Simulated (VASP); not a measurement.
# InAs (F-43m) in VASP: notebook

The runs below take InAs through single point, with PBE.

Everything below comes from runs of VASP 6.6.1. Logs are shortened: lines on timing, memory, paths and dates and some standing lists are left out, and cuts for length are marked.

### 1 The cell of the first run

It takes space group F-43m (No. 216, cubic). The conventional cell has a = 6.186 Å, b = 6.186 Å, c = 6.186 Å, α = 90.00°, β = 90.00°, γ = 90.00°. In (site symmetry -43m) has 4 As at 2.68 Å within 3.5 Å. As (site symmetry -43m) has 4 In at 2.68 Å within 3.5 Å.

### 2 Single point, PBE

The input, INCAR:

```
SYSTEM = InAs
ALGO = Normal ; EDIFF = 1E-6
ENCUT = 500 ; GGA = PE
GGA_COMPAT = .False. ; ISIF = 2
ISMEAR = 0 ; LASPH = .True.
LCHARG = .True. ; LELF = .True.
LREAL = .False. ; LVHAR = .True.
LWAVE = .False. ; NBANDS = 16
NELM = 120 ; PREC = Accurate
SIGMA = 0.1
```

The input, KPOINTS:

```
k-points
0
Gamma
  12 12 12
  0 0 0
```

The input, POSCAR:

```
InAs
1.0
    0.0000000000      3.0932301334      3.0932301334
    3.0932301334      0.0000000000      3.0932301334
    3.0932301334      3.0932301334      0.0000000000
In As
1 1
Direct
    0.0000000000      0.0000000000      0.0000000000
    0.2500000000      0.2500000000      0.2500000000
```

Potentials or basis: VASP PAW PBE potentials, release 64 (In_d, As).

Started as:

```
cat potpaw_PBE.64/In_d/POTCAR potpaw_PBE.64/As/POTCAR > POTCAR
mpirun -np 1 vasp_std > vasp.out
```

OUTCAR:

```text
SYSTEM = InAs
   EDIFF = 1E-6
   ENCUT = 500
   GGA = PE
   ISIF = 2
   ISMEAR = 0
   LASPH = .True.
   LREAL = .False.
   NELM = 120
   PREC = Accurate

 ion  position               nearest neighbor table
   1  0.000  0.000  0.000-   2 2.68   2 2.68   2 2.68   2 2.68
   2  0.250  0.250  0.250-   1 2.68   1 2.68   1 2.68   1 2.68

  LATTYP: Found a face centered cubic cell.
 ALAT       =     6.1864602668

  Lattice vectors:

 A1 = (   0.0000000000,   3.0932301334,   3.0932301334)
 A2 = (   3.0932301334,   0.0000000000,   3.0932301334)
 A3 = (   3.0932301334,   3.0932301334,   0.0000000000)

Analysis of symmetry for initial positions (statically):
=====================================================================
 Subroutine PRICEL returns:
 Original cell was already a primitive cell.

 Routine SETGRP: Setting up the symmetry group for a
 face centered cubic supercell.

 Subroutine GETGRP returns: Found 24 space group operations
 (whereof 24 operations were pure point group operations)
 out of a pool of 48 trial point group operations.

The static configuration has the point symmetry T_d .

Analysis of symmetry for dynamics (positions and initial velocities):
=====================================================================
 Subroutine PRICEL returns:
 Original cell was already a primitive cell.

 Routine SETGRP: Setting up the symmetry group for a
 face centered cubic supercell.

 Subroutine GETGRP returns: Found 24 space group operations
 (whereof 24 operations were pure point group operations)
 out of a pool of 48 trial point group operations.

The dynamic configuration has the point symmetry T_d .

 Subroutine INISYM returns: Found 24 space group operations
 (whereof 24 operations are pure point group operations),
 and found     1 'primitive' translations

----------------------------------------------------------------------------------------

                                     Primitive cell

  volume of cell :      59.1925

  direct lattice vectors                    reciprocal lattice vectors
     0.000000000  3.093230133  3.093230133    -0.161643324  0.161643324  0.161643324
     3.093230133  0.000000000  3.093230133     0.161643324 -0.161643324  0.161643324
     3.093230133  3.093230133  0.000000000     0.161643324  0.161643324 -0.161643324

  length of vectors
     4.374488006  4.374488006  4.374488006     0.279974450  0.279974450  0.279974450

  position of ions in fractional coordinates (direct lattice)
     0.000000000  0.000000000  0.000000000
     0.250000000  0.250000000  0.250000000

  ion indices of the primitive-cell ions
   primitive index   ion index
                 1           1
                 2           2

----------------------------------------------------------------------------------------

 KPOINTS: k-points

Automatic generation of k-mesh.
 Grid dimensions read from file:
 generate k-points for:   12   12   12

 Generating k-lattice:

  Cartesian coordinates                     Fractional coordinates (reciprocal lattice)
    -0.013470277  0.013470277  0.013470277     0.083333333  0.000000000  0.000000000
     0.013470277 -0.013470277  0.013470277     0.000000000  0.083333333  0.000000000
     0.013470277  0.013470277 -0.013470277     0.000000000  0.000000000  0.083333333

  Length of vectors
     0.023331204  0.023331204  0.023331204

  Shift w.r.t. Gamma in fractional coordinates (k-lattice)
     0.000000000  0.000000000  0.000000000

 Subroutine IBZKPT returns following result:
 ===========================================

 Found     72 irreducible k-points:

 Following reciprocal coordinates:
            Coordinates               Weight
  0.000000  0.000000  0.000000      1.000000
  0.083333  0.000000  0.000000      8.000000
  0.166667  0.000000  0.000000      8.000000
  0.250000  0.000000  0.000000      8.000000
  0.333333  0.000000  0.000000      8.000000
  0.416667  0.000000  0.000000      8.000000
[... 16 lines left out ...]
  0.500000  0.166667  0.000000     24.000000
 -0.416667  0.166667  0.000000     24.000000
 [... further k-points ...]
   k-points           NKPTS =     72   k-points in BZ     NKDIM =     72   number of bands    NBANDS=     16
   number of dos      NEDOS =    301   number of ions     NIONS =      2
   total plane-waves  NPLWV =  32768
   dimension x,y,z NGX =    32 NGY =   32 NGZ =   32
   dimension x,y,z NGXF=    64 NGYF=   64 NGZF=   64
   ions per type =               1   1
   NGX,Y,Z   is equivalent  to a cutoff of  12.16, 12.16, 12.16 a.u.
   NGXF,Y,Z  is equivalent  to a cutoff of  24.32, 24.32, 24.32 a.u.
 SYSTEM =  InAs
   PREC   = accura    normal or accurate (medium, high low for compatibility)
   ISTART =      0    job   : 0-new  1-cont  2-samecut
   ICHARG =      2    charge: 1-file 2-atom 10-const
   ISPIN  =      1    spin polarized calculation?
   LNONCOLLINEAR =      F non collinear calculations
   LSORBIT =      F    spin-orbit coupling
   LASPH  =      T    aspherical Exc in radial PAW
   ENCUT  =  500.0 eV  36.75 Ry    6.06 a.u.   7.98  7.98  7.98*2*pi/ulx,y,z
   NELM   =    120;   NELMIN=  2; NELMDL= -5     # of ELM steps
   EDIFF  = 0.1E-05   stopping-criterion for ELM
   LREAL  =      F    real-space projection
[... 7 lines left out ...]
   TEBEG  =    0.0;   TEEND  =   0.0 temperature during run
   PSTRESS=    0.0 pullay stress
   NELECT =      18.0000    total number of electrons
   NUPDOWN=      -1.0000    fix difference up-down
   EMIN   =  10.00;   EMAX   =-10.00  energy-range for DOS
   EFERMI =   0.00;   METHOD = LEGACY
   ISMEAR =     0;   SIGMA  =   0.10  broadening in eV -4-tet -1-fermi 0-gaus
   EFERMI_NEDOS =   21; number of points for ismear=-14 and -15
   IALGO  =     38    algorithm
   IMIX   =      4    mixing-type and parameters
     AMIX     =   0.40;   BMIX     =  1.00
     AMIX_MAG =   1.60;   BMIX_MAG =  1.00
  volume/ion in A,a.u.               =      29.60       199.73
  Fermi-wavevector in a.u.,A,eV,Ry     =   1.100889  2.080378 16.489663  1.211956
  Thomas-Fermi vector in A             =   2.237307
   LORBIT       =      0    0 simple, 1 ext, 2 COOP (PROOUT), +10 PAW based schemes
   GGA     = PE    functional components
   LHFCALC =     F    Hartree Fock is set to
   AEXX    =    0.0000 exact exchange contribution
   IVDW    =     0    specifies the selected vdW correction
   LEPSILON=     F    determine dielectric tensor
   LRPA    =     F    only Hartree local field effects (RPA)
 non-spin polarized calculation
 Gauss-broadening in eV      SIGMA  =   0.10
  energy-cutoff  :      500.00
  volume of cell :       59.19
 maximum number of plane-waves:      1524
   NGX = 15   NGY = 15   NGZ = 15

 number of electron      18.0000010 magnetization

 Free energy of the ion-electron system (eV)
  ---------------------------------------------------
  ext. energy  EPLUGINS =         0.00000000
  ---------------------------------------------------
  free energy    TOTEN  =        -7.71979731 eV

  energy without entropy =       -7.71963882  energy(sigma->0) =       -7.71971807

 E-fermi :   3.9058     XC(G=0):  -8.7967

 val. band max:        3.8406336549   @ k =   0.0000   0.0000   0.0000
 cond. band min:       4.4655849086   @ k =   0.0833   0.0000   0.0000
 fundamental gap:      0.6249512536
 Fermi energy:         3.9057925748

 k-point     1 :       0.0000    0.0000    0.0000
  band No.  band energies     occupation
      1     -10.4261      2.00000
      2     -10.4261      2.00000
      3     -10.4261      2.00000
      4     -10.3263      2.00000
      5     -10.3263      2.00000
      6      -7.6010      2.00000
[... 8 lines left out ...]
     15      13.3461      0.00000
     16      13.3461      0.00000

 k-point     2 :       0.0833    0.0000    0.0000
  band No.  band energies     occupation
      1     -10.4328      2.00000
      2     -10.4239      2.00000
      3     -10.4239      2.00000
      4     -10.3263      2.00000
      5     -10.3263      2.00000
      6      -7.5372      2.00000
[... 8 lines left out ...]
     15      12.8260      0.00000
     16      12.8260      0.00000

 k-point     3 :       0.1667    0.0000    0.0000
  band No.  band energies     occupation
      1     -10.4507      2.00000
      2     -10.4184      2.00000
      3     -10.4184      2.00000
      4     -10.3262      2.00000
      5     -10.3262      2.00000
      6      -7.3528      2.00000
[... 8 lines left out ...]
     15      12.3499      0.00000
     16      12.3499      0.00000

 k-point     4 :       0.2500    0.0000    0.0000
  band No.  band energies     occupation
      1     -10.4743      2.00000
      2     -10.4116      2.00000
      3     -10.4116      2.00000
      4     -10.3252      2.00000
      5     -10.3252      2.00000
      6      -7.0716      2.00000
[... 8 lines left out ...]
     15      12.3049      0.00000
     16      12.3049      0.00000

 k-point     5 :       0.3333    0.0000    0.0000
  band No.  band energies     occupation
      1     -10.4970      2.00000
      2     -10.4058      2.00000
      3     -10.4058      2.00000
      4     -10.3232      2.00000
      5     -10.3232      2.00000
      6      -6.7421      2.00000
[... 8 lines left out ...]
     15      12.7734      0.00000
     16      12.7734      0.00000

 k-point     6 :       0.4167    0.0000    0.0000
  band No.  band energies     occupation
      1     -10.5130      2.00000
      2     -10.4024      2.00000
      3     -10.4024      2.00000
      4     -10.3209      2.00000
      5     -10.3209      2.00000
      6      -6.4539      2.00000
[... 8 lines left out ...]
     15      13.6338      0.00000
     16      13.6338      0.00000
[... 267 lines left out ...]
 k-point    21 :       0.3333    0.1667    0.0000
  band No.  band energies     occupation
      1     -10.5037      2.00000
      2     -10.3995      2.00000
      3     -10.3964      2.00000
      4     -10.3351      2.00000
      5     -10.3180      2.00000
      6      -6.7725      2.00000
[... 8 lines left out ...]
     15      13.7015      0.00000
     16      13.7901      0.00000

 k-point    22 :       0.4167    0.1667    0.0000
  band No.  band energies     occupation
      1     -10.5185      2.00000
      2     -10.3968      2.00000
      3     -10.3921      2.00000
      4     -10.3330      2.00000
      5     -10.3171      2.00000
      6      -6.4650      2.00000
[... 8 lines left out ...]
     15      13.7196      0.00000
     16      14.3807      0.00000

 k-point    23 :       0.5000    0.1667    0.0000
  band No.  band energies     occupation
      1     -10.5266      2.00000
      2     -10.3959      2.00000
      3     -10.3907      2.00000
      4     -10.3292      2.00000
      5     -10.3181      2.00000
      6      -6.2379      2.00000
[... 8 lines left out ...]
     15      13.9777      0.00000
     16      14.4436      0.00000

 k-point    24 :      -0.4167    0.1667    0.0000
  band No.  band energies     occupation
      1     -10.5264      2.00000
      2     -10.3962      2.00000
      3     -10.3918      2.00000
      4     -10.3254      2.00000
      5     -10.3212      2.00000
      6      -6.2032      2.00000
[... 8 lines left out ...]
     15      13.3381      0.00000
     16      13.7584      0.00000

 [... further k-points ...]
[... 5 lines left out ...]
  --------------------------------------------------------------------------------------
  -------------------------------------------------------------------------------------
  Total        0.0163234      0.0163234      0.0163234     -0.0000000      0.0000000     -0.0000000
  in kB        0.4418294      0.4418294      0.4418294     -0.0000000      0.0000000     -0.0000000
  external PRESSURE =       0.4418294 kB  Pullay stress =       0.0000000 kB

 VOLUME and BASIS-vectors are now :
 -----------------------------------------------------------------------------
  energy-cutoff  :      500.00
  volume of cell :       59.19
      direct lattice vectors                 reciprocal lattice vectors
     0.000000000  3.093230133  3.093230133    -0.161643324  0.161643324  0.161643324
     3.093230133  0.000000000  3.093230133     0.161643324 -0.161643324  0.161643324
     3.093230133  3.093230133  0.000000000     0.161643324  0.161643324 -0.161643324

 POSITION                                       TOTAL-FORCE (eV/Angst)
 -----------------------------------------------------------------------------------
      0.00000      0.00000      0.00000         0.000000      0.000000      0.000000
      1.54662      1.54662      1.54662        -0.000000     -0.000000     -0.000000
 -----------------------------------------------------------------------------------
    total drift:                               -0.000000     -0.000000      0.000000

  FREE ENERGIE OF THE ION-ELECTRON SYSTEM (eV)
  ---------------------------------------------------
  free  energy   TOTEN  =        -7.7197973071 eV

  energy  without entropy=       -7.7196388236  energy(sigma->0) =       -7.71971807
```

Run time: 35 s. Hardware: 1 thread of Intel Xeon 8481C, shared host; peak memory 0.22 GiB.

What came out:

```
Free energy            : -7.7198 eV
Pressure               : 0.0 GPa
Band gap on the k mesh : zero (filled and empty bands touch)
```

Caveat: semilocal functionals underestimate gaps, and a narrow one can read as zero; spin-orbit coupling is left out, which moves the levels of the heavy elements.

### 3 Single point, PBE

This run uses another cell than the first one, of 28.47 Å³/atom.

The input, INCAR:

```
SYSTEM = InAs
ALGO     = Normal         ! electronic algorithm
EDIFF    = 1E-6           ! SCF threshold, eV
ENCUT    = 500            ! plane-wave cutoff, eV
GGA      = PE             ! functional
GGA_COMPAT= .False.      
ISIF     = 2              ! what is computed and relaxed
ISMEAR   = 0              ! smearing method
LASPH    = .True.         ! aspherical terms in the spheres
LCHARG   = .False.        ! write CHGCAR
LREAL    = .False.        ! projectors in reciprocal space
LWAVE    = .False.        ! write WAVECAR
NBANDS   = 16             ! bands
NELM     = 120            ! most SCF steps
PREC     = Accurate       ! precision mode
SIGMA    = 0.1            ! smearing width, eV
```

The input, KPOINTS:

```
k-points
0
Gamma
  6 6 6
  0 0 0
```

The input, POSCAR:

```
InAs
1.0
    0.0000000000      3.0535616600      3.0535616600
    3.0535616600      0.0000000000      3.0535616600
    3.0535616600      3.0535616600      0.0000000000
In As
1 1
Direct
    0.0000000000      0.0000000000      0.0000000000
    0.2500000000      0.2500000000      0.2500000000
```

Potentials or basis: VASP PAW PBE potentials, release 64 (In_d, As).

Started as:

```
cat potpaw_PBE.64/In_d/POTCAR potpaw_PBE.64/As/POTCAR > POTCAR
mpirun -np 1 vasp_std > vasp.out
```

It took 15 s on 1 thread of AMD EPYC (Zen 3), shared host; peak memory 0.15 GiB.

Results (log left out):

```yaml
Free_energy: -7.6869 eV
Pressure: 2.2 GPa
Band_gap_on_the_k_mesh: zero (filled and empty bands touch)
```

Levels at points of the mesh, in eV from the Fermi level:
| k point | band 7 | band 8 | band 9 | band 10 | band 11 | band 12 |
| --- | --- | --- | --- | --- | --- | --- |
| (0.00, 0.00, 0.00) | -0.38 | -0.03 | -0.03 | -0.03 | 3.86 | 3.86 |
| (0.50, 0.00, 0.00) | -5.65 | -0.98 | -0.98 | 0.86 | 4.62 | 4.62 |
| (0.50, 0.50, 0.00) | -5.75 | -2.26 | -2.26 | 1.56 | 2.02 | 8.96 |

Caveat: semilocal functionals underestimate gaps, and a narrow one can read as zero; spin-orbit coupling is left out, which moves the levels of the heavy elements.

### 4 Single point, PBE

The input, INCAR:

```
SYSTEM = InAs
ALGO = Normal ; EDIFF = 1E-6
ENCUT = 500 ; GGA = PE
GGA_COMPAT = .False. ; ISIF = 2
ISMEAR = 0 ; LASPH = .True.
LCHARG = .True. ; LELF = .True.
LREAL = .False. ; LVHAR = .True.
LWAVE = .False. ; NBANDS = 16
NELM = 120 ; PREC = Accurate
SIGMA = 0.1
```

The input, KPOINTS:

```
k-points
0
Gamma
  12 12 12
  0 0 0
```

The input, POSCAR:

```
InAs
1.0
    0.0000000000      3.0932301326      3.0932301326
    3.0932301326      0.0000000000      3.0932301326
    3.0932301326      3.0932301326      0.0000000000
In As
1 1
Direct
    0.0000000000      0.0000000000      0.0000000000
    0.2500000000      0.2500000000      0.2500000000
```

Started as:

```
cat potpaw_PBE.64/In_d/POTCAR potpaw_PBE.64/As/POTCAR > POTCAR
mpirun -np 1 vasp_std > vasp.out
```

Wall time 29 s (1 thread of Intel Xeon 8481C, shared host); peak memory 0.22 GiB.

It converged, with:

| Item | Value |
| --- | --- |
| Free energy | -7.7198 eV |
| Pressure | 0.0 GPa |
| Band gap on the k mesh | zero (filled and empty bands touch) |

Levels at points of the mesh, in eV from the Fermi level:
| k point | band 5 | band 6 | band 7 | band 8 | band 9 | band 10 | band 11 | band 12 | band 13 | band 14 |
| --- | --- | --- | --- | --- | --- | --- | --- | --- | --- | --- |
| (0.00, 0.00, 0.00) | -14.23 | -11.51 | -0.61 | -0.07 | -0.07 | -0.07 | 3.81 | 3.81 | 3.81 | 7.21 |
| (0.50, 0.00, 0.00) | -14.23 | -10.24 | -5.50 | -0.96 | -0.96 | 0.75 | 4.57 | 4.57 | 6.69 | 8.63 |
| (0.50, 0.50, 0.00) | -14.21 | -9.77 | -5.62 | -2.17 | -2.17 | 1.59 | 1.98 | 8.69 | 8.74 | 8.74 |

Caveat: semilocal functionals underestimate gaps, and a narrow one can read as zero; spin-orbit coupling is left out, which moves the levels of the heavy elements.

The gap in the log of VASP goes by the Fermi energy; the results here count the filled bands.